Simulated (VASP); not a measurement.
# Li (P-1) in VASP: electric field gradients with LDA

Aim: the electric field gradients of Li with LDA.

All numbers are computed with VASP 6.6.1; they aren't measurements. Logs are shortened: lines on timing, memory, paths and dates and some standing lists are left out, and cuts for length are marked.

### Step 1. The cell of the first run

The typed cell holds 3 atoms: a = 7.746 Å, b = 7.814 Å, c = 7.832 Å, α = 23.06°, β = 22.76°, γ = 22.99°.

### Step 2. Electric field gradients, LDA (equal xy, yz and zx shear strains of -2 %)

INCAR reads:

```
SYSTEM = Li
ALGO = Normal
EDIFF = 1E-8
ENCUT = 520
ISIF = 2
ISMEAR = -1
LASPH = .TRUE.
LCHARG = .FALSE.
LEFG = .TRUE.
LREAL = .FALSE.
LWAVE = .FALSE.
NBANDS = 12
NELM = 60
PREC = Accurate
SIGMA = 0.08
```

KPOINTS reads:

```
k-points
0
G
  12 12 12
  0 0 0
```

POSCAR reads:

```
Li
1.0
    1.4656641558      0.8037930055      7.5638432004
   -1.6353337756      0.8348029849      7.5948531797
   -0.0579793801     -1.8662449905      7.6062036199
Li
3
Direct
    0.0000000000      0.0000000000      0.0000000000
    0.2220000000      0.2220000000      0.2220000000
    0.7780000000      0.7780000000      0.7780000000
```

Potentials or basis: VASP PAW LDA potentials, release 64 (Li_sv).

On the command line:

```
> cat potpaw_LDA.64/Li_sv/POTCAR > POTCAR
> mpirun -np 1 vasp_std > vasp.out
```

OUTCAR:

```text
SYSTEM = Li
   EDIFF = 1E-8
   ENCUT = 520
   ISIF = 2
   ISMEAR = -1
   LASPH = .TRUE.
   LREAL = .FALSE.
   NELM = 60
   PREC = Accurate

 ion  position               nearest neighbor table
   1  0.000  0.000  0.000-
   2  0.222  0.222  0.222-
   3  0.778  0.778  0.778-

  LATTYP: Found a triclinic cell.
 ALAT       =     3.1013080157
 B/A-ratio  =     1.0085784350
 C/A-ratio  =     2.4977695085
 COS(alpha) =     0.0093537804
 COS(beta)  =     0.1783871310
 COS(gamma) =     0.5128311706

  Lattice vectors:

 A1 = (  -3.1009979314,   0.0310099794,   0.0310099793)
 A2 = (  -1.5773543955,   2.7010479754,  -0.0113504402)
 A3 = (  -1.4656641558,  -0.8037930055,  -7.5638432004)

Analysis of symmetry for initial positions (statically):
=====================================================================
 Subroutine PRICEL returns:
 Original cell was already a primitive cell.

 Routine SETGRP: Setting up the symmetry group for a
 triclinic supercell.

 Subroutine GETGRP returns: Found  2 space group operations
 (whereof  2 operations were pure point group operations)
 out of a pool of  2 trial point group operations.

The static configuration has the point symmetry S_2 .

Analysis of symmetry for dynamics (positions and initial velocities):
=====================================================================
 Subroutine PRICEL returns:
 Original cell was already a primitive cell.

 Routine SETGRP: Setting up the symmetry group for a
 triclinic supercell.

 Subroutine GETGRP returns: Found  2 space group operations
 (whereof  2 operations were pure point group operations)
 out of a pool of  2 trial point group operations.

The dynamic configuration has the point symmetry S_2 .

 Subroutine INISYM returns: Found  2 space group operations
 (whereof  2 operations are pure point group operations),
 and found     1 'primitive' translations

----------------------------------------------------------------------------------------

                                     Primitive cell

  volume of cell :      63.1752

  direct lattice vectors                    reciprocal lattice vectors
     1.465664156  0.803793005  7.563843200     0.324866802  0.189921507  0.049075157
    -1.635333776  0.834802985  7.594853180    -0.320217189  0.183405508  0.042559157
    -0.057979380 -1.866244991  7.606203620    -0.003318215 -0.371995616  0.040174136

  length of vectors
     7.746352598  7.813642390  7.832021800     0.379495704  0.371467240  0.374173369

  position of ions in fractional coordinates (direct lattice)
     0.000000000  0.000000000  0.000000000
     0.222000000  0.222000000  0.222000000
     0.778000000  0.778000000  0.778000000

  ion indices of the primitive-cell ions
   primitive index   ion index
                 1           1
                 2           2
                 3           3

----------------------------------------------------------------------------------------

 KPOINTS: k-points

Automatic generation of k-mesh.
 Grid dimensions read from file:
 generate k-points for:   12   12   12

 Generating k-lattice:

  Cartesian coordinates                     Fractional coordinates (reciprocal lattice)
     0.027072234  0.015826792  0.004089596     0.083333333  0.000000000  0.000000000
    -0.026684766  0.015283792  0.003546596     0.000000000  0.083333333  0.000000000
    -0.000276518 -0.030999635  0.003347845    -0.000000000  0.000000000  0.083333333

  Length of vectors
     0.031624642  0.030955603  0.031181114

  Shift w.r.t. Gamma in fractional coordinates (k-lattice)
     0.000000000  0.000000000  0.000000000

 Subroutine IBZKPT returns following result:
 ===========================================

 Found    868 irreducible k-points:

 Following reciprocal coordinates:
            Coordinates               Weight
  0.000000  0.000000  0.000000      1.000000
  0.083333 -0.000000  0.000000      2.000000
  0.166667 -0.000000  0.000000      2.000000
  0.250000  0.000000  0.000000      2.000000
  0.333333  0.000000  0.000000      2.000000
  0.416667 -0.000000  0.000000      2.000000
[... 16 lines left out ...]
  0.250000  0.166667  0.000000      2.000000
  0.333333  0.166667  0.000000      2.000000
 [... further k-points ...]
   k-points           NKPTS =    868   k-points in BZ     NKDIM =    868   number of bands    NBANDS=     12
   number of dos      NEDOS =    301   number of ions     NIONS =      3
   total plane-waves  NPLWV = 216000
   dimension x,y,z NGX =    60 NGY =   60 NGZ =   60
   dimension x,y,z NGXF=   120 NGYF=  120 NGZF=  120
   ions per type =               3
   NGX,Y,Z   is equivalent  to a cutoff of  12.88, 12.77, 12.74 a.u.
   NGXF,Y,Z  is equivalent  to a cutoff of  25.75, 25.53, 25.47 a.u.
 SYSTEM =  Li
   PREC   = accura    normal or accurate (medium, high low for compatibility)
   ISTART =      0    job   : 0-new  1-cont  2-samecut
   ICHARG =      2    charge: 1-file 2-atom 10-const
   ISPIN  =      1    spin polarized calculation?
   LNONCOLLINEAR =      F non collinear calculations
   LSORBIT =      F    spin-orbit coupling
   LASPH  =      T    aspherical Exc in radial PAW
   ENCUT  =  520.0 eV  38.22 Ry    6.18 a.u.  14.40 14.53 14.56*2*pi/ulx,y,z
   NELM   =     60;   NELMIN=  2; NELMDL= -5     # of ELM steps
   EDIFF  = 0.1E-07   stopping-criterion for ELM
   LREAL  =      F    real-space projection
   EDIFFG = 0.1E-06   stopping-criterion for IOM
   NSW    =      0    number of steps for IOM
   IBRION =     -1    ionic relax: 0-MD 1-quasi-New 2-CG
   NFREE  =      0    steps in history (QN), initial steepest desc. (CG)
   ISIF   =      2    stress and relaxation
   ISYM   =      2    0-nonsym 1-usesym 2-fastsym
   POTIM  = 0.5000    time-step for ionic-motion
   TEBEG  =    0.0;   TEEND  =   0.0 temperature during run
   PSTRESS=    0.0 pullay stress
   NELECT =       9.0000    total number of electrons
   NUPDOWN=      -1.0000    fix difference up-down
   EMIN   =  10.00;   EMAX   =-10.00  energy-range for DOS
   EFERMI =   0.00;   METHOD = LEGACY
   ISMEAR =    -1;   SIGMA  =   0.08  broadening in eV -4-tet -1-fermi 0-gaus
   EFERMI_NEDOS =   21; number of points for ismear=-14 and -15
   IALGO  =     38    algorithm
   IMIX   =      4    mixing-type and parameters
     AMIX     =   0.40;   BMIX     =  1.00
     AMIX_MAG =   1.60;   BMIX_MAG =  1.00
  volume/ion in A,a.u.               =      21.06       142.11
  Fermi-wavevector in a.u.,A,eV,Ry     =   0.855014  1.615743  9.946531  0.731049
  Thomas-Fermi vector in A             =   1.971699
   LORBIT       =      0    0 simple, 1 ext, 2 COOP (PROOUT), +10 PAW based schemes
   GGA     = CA    functional components
   LHFCALC =     F    Hartree Fock is set to
   AEXX    =    0.0000 exact exchange contribution
   IVDW    =     0    specifies the selected vdW correction
   LEPSILON=     F    determine dielectric tensor
   LRPA    =     F    only Hartree local field effects (RPA)
 non-spin polarized calculation
  energy-cutoff  :      520.00
  volume of cell :       63.18
 maximum number of plane-waves:      1725
 NGX is ok and might be reduce to    60

 number of electron       9.0000011 magnetization

 Free energy of the ion-electron system (eV)
  ---------------------------------------------------
  ext. energy  EPLUGINS =         0.00000000
  ---------------------------------------------------
  free energy    TOTEN  =        -6.12913489 eV

  energy without entropy =       -6.09885001  energy(sigma->0) =       -6.11399245

 E-fermi :   0.4805     XC(G=0):  -7.0484

 val. band max:        0.4779340582   @ k =   0.0000   0.4167   0.5000
 cond. band min:       0.4819484192   @ k =   0.0833   0.1667   0.3333
 fundamental gap:      0.0040143610
 Fermi energy:         0.4804568188

 k-point     1 :       0.0000    0.0000    0.0000
  band No.  band energies     occupation
      1     -45.2048      2.00000
      2     -45.1919      2.00000
      3     -45.1871      2.00000
      4      -2.9524      2.00000
      5      -1.0489      2.00000
      6      -1.0483      2.00000
      7       6.0134      0.00000
      8       6.0395      0.00000
      9      12.5754      0.00000
     10      12.7775      0.00000
     11      12.9307      0.00000
     12      12.9872      0.00000

 k-point     2 :       0.0833   -0.0000    0.0000
  band No.  band energies     occupation
      1     -45.2038      2.00000
      2     -45.1913      2.00000
      3     -45.1864      2.00000
      4      -2.8414      2.00000
      5      -1.0560      2.00000
      6      -0.8050      2.00000
      7       5.8154      0.00000
      8       6.3691      0.00000
      9      11.8166      0.00000
     10      11.8678      0.00000
     11      12.3329      0.00000
     12      12.4207      0.00000

 k-point     3 :       0.1667   -0.0000    0.0000
  band No.  band energies     occupation
      1     -45.2010      2.00000
      2     -45.1896      2.00000
      3     -45.1845      2.00000
      4      -2.5076      2.00000
      5      -0.8343      2.00000
      6      -0.3226      1.99991
      7       5.7040      0.00000
      8       6.8227      0.00000
      9       9.8991      0.00000
     10      10.6116      0.00000
     11      10.8040      0.00000
     12      11.3857      0.00000
[... 286 lines left out ...]
 k-point    23 :       0.2500    0.1667    0.0000
  band No.  band energies     occupation
      1     -45.1985      2.00000
      2     -45.1884      2.00000
      3     -45.1826      2.00000
      4      -2.1455      2.00000
      5      -0.7983      2.00000
      6       0.3742      1.58129
      7       5.2414      0.00000
      8       7.3888      0.00000
      9       8.7663      0.00000
     10       9.2927      0.00000
     11       9.7771      0.00000
     12      11.0113      0.00000

 k-point    24 :       0.3333    0.1667    0.0000
  band No.  band energies     occupation
      1     -45.1950      2.00000
      2     -45.1861      2.00000
      3     -45.1806      2.00000
      4      -1.5715      2.00000
      5      -0.3548      1.99994
      6       1.1018      0.00085
      7       5.1973      0.00000
      8       7.1872      0.00000
      9       7.3576      0.00000
     10       8.0517      0.00000
     11       8.7465      0.00000
     12      10.0515      0.00000

 [... further k-points ...]

------------------------ aborting loop because EDIFF is reached ----------------------------------------

  FORCE on cell =-STRESS in cart. coord.  units (eV):
  Direction    XX          YY          ZZ          XY          YZ          ZX
  --------------------------------------------------------------------------------------
  -------------------------------------------------------------------------------------
  Total       -0.5283615     -0.5424548     -0.5884174      0.0763094      0.0357840      0.0483243
  in kB      -13.3996923    -13.7571105    -14.9227611      1.9352700      0.9075132      1.2255459
  external PRESSURE =     -14.0265213 kB  Pullay stress =       0.0000000 kB

 VOLUME and BASIS-vectors are now :
 -----------------------------------------------------------------------------
  energy-cutoff  :      520.00
  volume of cell :       63.18
      direct lattice vectors                 reciprocal lattice vectors
     1.465664156  0.803793005  7.563843200     0.324866802  0.189921507  0.049075157
    -1.635333776  0.834802985  7.594853180    -0.320217189  0.183405508  0.042559157
    -0.057979380 -1.866244991  7.606203620    -0.003318215 -0.371995616  0.040174136

 POSITION                                       TOTAL-FORCE (eV/Angst)
 -----------------------------------------------------------------------------------
      0.00000      0.00000      0.00000        -0.000000      0.000000      0.000000
     -0.05054     -0.05054      5.05381        -0.009222      0.000561      0.008028
     -0.17711     -0.17711     17.71109         0.009222     -0.000561     -0.008028
 -----------------------------------------------------------------------------------
    total drift:                               -0.000000     -0.000000      0.000000

  FREE ENERGIE OF THE ION-ELECTRON SYSTEM (eV)
  ---------------------------------------------------
  free  energy   TOTEN  =        -6.1291348944 eV

  energy  without entropy=       -6.0988500054  energy(sigma->0) =       -6.11399245

 Electric field gradients (V/A^2)
---------------------------------------------------------------------
 ion       V_xx      V_yy      V_zz      V_xy      V_xz      V_yz
---------------------------------------------------------------------
   1       0.003    -0.055     0.052     0.069     0.054     0.026
   2      -0.033    -0.028     0.062     0.039     0.025     0.026
   3      -0.033    -0.028     0.062     0.039     0.025     0.026
---------------------------------------------------------------------

 Electric field gradients after diagonalization (V/A^2)
 (convention: |V_zz| > |V_xx| > |V_yy|)
----------------------------------------------------------------------
 ion       V_xx      V_yy      V_zz     asymmetry (V_yy - V_xx)/ V_zz
----------------------------------------------------------------------
   1      -0.102    -0.008     0.110       0.846
   2      -0.070    -0.010     0.080       0.753
   3      -0.070    -0.010     0.080       0.753
----------------------------------------------------------------------

           NMR quadrupolar parameters

 Cq : quadrupolar parameter    Cq=e*Q*V_zz/h
 eta: asymmetry parameters     (V_yy - V_xx)/ V_zz
 Q  : nuclear electric quadrupole moment in mb (millibarn)
----------------------------------------------------------------------
 ion       Cq(MHz)       eta       Q (mb)
----------------------------------------------------------------------
   1       0.000       0.846       1.000
   2       0.000       0.753       1.000
   3       0.000       0.753       1.000
----------------------------------------------------------------------
```

Run time: 82 min. Hardware: 1 thread of Intel Xeon 8259CL, shared host; peak memory 0.7 GiB.

What came out:

```yaml
Free_energy: -6.1291 eV
Largest_force: 0.012 eV/Å
Band_gap_on_the_k_mesh: zero (an odd number of electrons rules out a gap without spin polarisation)
Largest_electric_field_gradient_by_atom: Li +0.11, +0.08 (each value once) V/Å²
```

Forces in eV/Å, atoms in the order of the input:
```
Li   0.000  0.000  0.000
Li  -0.009  0.001  0.008
Li   0.009 -0.001 -0.008
```

Caveat: the cell differs from its parent crystal (equal xy, yz and zx shear strains of -2 %); the cutoff is under 1.25 times the usual one of these potentials, so pressure, stress and relaxed cells hold a basis-set (Pulay) error; without QUAD_EFG the Cq values of the log hold for a quadrupole moment of 1 mb, not for the nuclei.
